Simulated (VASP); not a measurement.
Set up this calculation in VASP 6.6.1, as the native input.

```
Task                   : single point
Functional             : PBE
Potentials or basis    : VASP PAW PBE potentials, release 64 (Si, B)
Cutoff                 : 500 eV
k mesh                 : 10 × 10 × 6
Occupations            : gaussian, width 0.1 eV
Spin                   : no spin polarisation
Dipole correction      : no
Further INCAR settings : ALGO = Normal; EDIFF = 1e-06; NBANDS = 16
```

The structure of Si2B3 lies in POSCAR:

```
Si2B3
1.0
    3.1657483580      0.0180839337      0.0009828961
   -1.3772669976      3.0254419005     -0.0068920110
   -0.2038677613     -0.9055776219      5.5437607493
Si B
2 3
Direct
    0.0332767748      0.1433331316      0.3320907828
    0.9178782234      0.7608333460      0.7881562819
    0.2449022446      0.4137461743      0.9503111095
    0.7834257304      0.5149767483      0.1184186551
    0.6895170369      0.5051106202      0.4360221306
```

The input as run:

INCAR

```
ALGO     = Normal         # electronic algorithm
EDIFF    = 1E-6           # SCF threshold, eV
ENCUT    = 500            # plane-wave cutoff, eV
GGA      = PE             # functional
GGA_COMPAT= False        
ISIF     = 2              # what is computed and relaxed
ISMEAR   = 0              # smearing method
LASPH    = True           # aspherical terms in the spheres
LCHARG   = False          # write CHGCAR
LREAL    = False          # projectors in reciprocal space
LWAVE    = False          # write WAVECAR
NBANDS   = 16             # bands
NELM     = 120            # most SCF steps
PREC     = Accurate       # precision mode
SIGMA    = 0.1            # smearing width, eV
```

KPOINTS

```
k-points
0
Gamma
  10 10 6
```

Potentials or basis: VASP PAW PBE potentials, release 64 (Si, B).

Run with:

```bash
$ cat potpaw_PBE.64/Si/POTCAR potpaw_PBE.64/B/POTCAR > POTCAR
$ mpirun -np 1 vasp_std > vasp.out
```

It gave:

| Item | Value |
| --- | --- |
| Pressure | -0.1 GPa |
| Largest force | 0.008 eV/Å |
| Band gap on the k mesh | zero (an odd number of electrons rules out a gap without spin polarisation) |

Caveat: an odd number of electrons without spin polarisation forces a metal; a magnetic or distorted state may lie lower.

It took 62 s on 1 thread of Intel(R) Xeon(R) 6975P-C (Granite Rapids), on a shared host, peak memory 0.31 GiB.
